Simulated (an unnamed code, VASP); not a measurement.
# One calculation of TaSe2, two programs

```
Se Ta
1.0
     0.00000    6.04530    0.00000
    -5.23538   -3.02265    0.00000
     0.00000    0.00000   21.54000
Se Ta
6 3
Direct
  0.33333 0.33333 0.34878
  0.00131 0.66603 0.34878
  0.66603 0.99817 0.34879
  0.33303 0.33450 0.50142
  0.00269 0.66642 0.50143
  0.66499 0.99657 0.50143
  0.66803 0.66546 0.42516
  0.33392 0.00067 0.42520
  0.99875 0.33139 0.42519
```

Alike in both runs: task single point; functional PBEsol; dispersion D4; k mesh 6 × 6 × 1; occupations gaussian, width 0.04 eV; no spin polarisation.

|  | VASP | unnamed code |
| --- | --- | --- |
| version | VASP 6.6.1 | unnamed code |
| potentials or method | VASP PAW PBE potentials, release 64 (Se, Ta_pv) | scalar-relativistic, plane waves, PAW |
| plane-wave cutoff (eV) | 400 | 420 |
| valence electrons in the cell | 69 | 135 |

The unnamed code gave:

* gap on the k mesh at the Fermi level (eV): none
* rms of the force components (eV/Å): 0.034

Question: Which values does VASP return?

Answer: gap on the k mesh at the Fermi level (eV): none; rms of the force components (eV/Å): 0.046.

VASP's potentials were made for PBE, not for PBEsol, and the unnamed code warns of the same on its side. A gap of «none» marks a metal or a gap that the smearing closes. VASP's potentials hold 69 valence electrons a cell and the unnamed code's 135, so a difference there can come from the potentials and not from the codes.

Spin-orbit coupling is off throughout.

How long it took:

- unnamed code: 15 s of wall time on 4 threads of an Intel Xeon 6975P-C (Granite Rapids), started by `dft run input.yaml --threads 4 --pin off --max-ram 10240MiB --backend cpu --events-out ev --progress --plain --runs-dir out`.

Each time is that of a single run on a host shared with other jobs, which can slow it. A time includes anything else that the run computed. The unnamed code was a development build.
